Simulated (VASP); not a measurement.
Wanted: the native input for a VASP 6.6.1 run.

* Task: relaxation of cell and atoms
* Functional: PBE
* Potentials or basis: VASP PAW PBE potentials, release 64 (Be, Cd, O)
* Cutoff: 600 eV
* k mesh: 4 × 4 × 4
* Occupations: gaussian, width 0.15 eV
* Spin: no spin polarisation
* Dipole correction: no
* Further INCAR settings: ALGO = Normal; EDIFF = 1e-07; IBRION = 2; EDIFFG = -0.08; NSW = 36; ISIF = 3

The structure of BeCdO2 lies in POSCAR:

```
BeCdO2
1.0
    0.0000000000      3.0233954900      2.8176922100
    3.0022501300      0.0000000000      2.8176922100
    3.0022501300      3.0233954900      0.0000000000
Be Cd O
1 1 2
Direct
    0.7210084000      0.7210084000      0.2789916000
    0.1618613300      0.1618613300      0.8381386700
    0.6614535700      0.2413215600      0.3385464300
    0.2413215600      0.6614535700      0.7586784400
```

The cell was generated, and may not be a known phase.

These files were run (other wordings do the same):

INCAR

```
PREC = Accurate
ENCUT = 600
EDIFF = 1E-7
ISMEAR = 0
SIGMA = 0.15
LREAL = F
LASPH = T
NELM = 120
ALGO = Normal
ISIF = 3
LWAVE = F
LCHARG = F
GGA = PE
IBRION = 2
NSW = 36
EDIFFG = -0.08
GGA_COMPAT = F
NELMIN = 4
```

KPOINTS

```
Automatic mesh
0
Gamma
  4 4 4
```

Potentials or basis: VASP PAW PBE potentials, release 64 (Be, Cd, O).

Command:

```sh
$ cat potpaw_PBE.64/Be/POTCAR potpaw_PBE.64/Cd/POTCAR potpaw_PBE.64/O/POTCAR > POTCAR
$ mpirun -np 1 vasp_std > vasp.out
```

It gave:

```yaml
Relaxed_volume: 17.57 Å³/atom
Relaxed_cell: a = 4.778 Å, b = 4.408 Å, c = 4.770 Å, α = 62.60°, β = 54.99°, γ = 62.41°
Space_group_after_relaxing_to_0.1_Å: Fmm2 (No. 42)
Energy_gained_by_relaxing: 636.3 meV/atom
Ionic_steps: 26
Pressure_after_relaxing: 0.3 GPa
Largest_force_after_relaxing: 0.065 eV/Å
Band_gap_on_the_k_mesh: 0.64 eV (least direct gap 1.71 eV)
```

Caveat: the k points lie up to 0.42 Å⁻¹ apart in the final cell; the volume moved by over 15 % at a fixed basis, so the end points are rough; semilocal functionals underestimate gaps, and a narrow one can read as zero; the relaxation stopped at a loose force limit of 0.08 eV/Å, so its end isn't a converged minimum.

It took 7.3 min on 1 thread of Intel Xeon 8481C, on a shared host, peak memory 0.22 GiB.
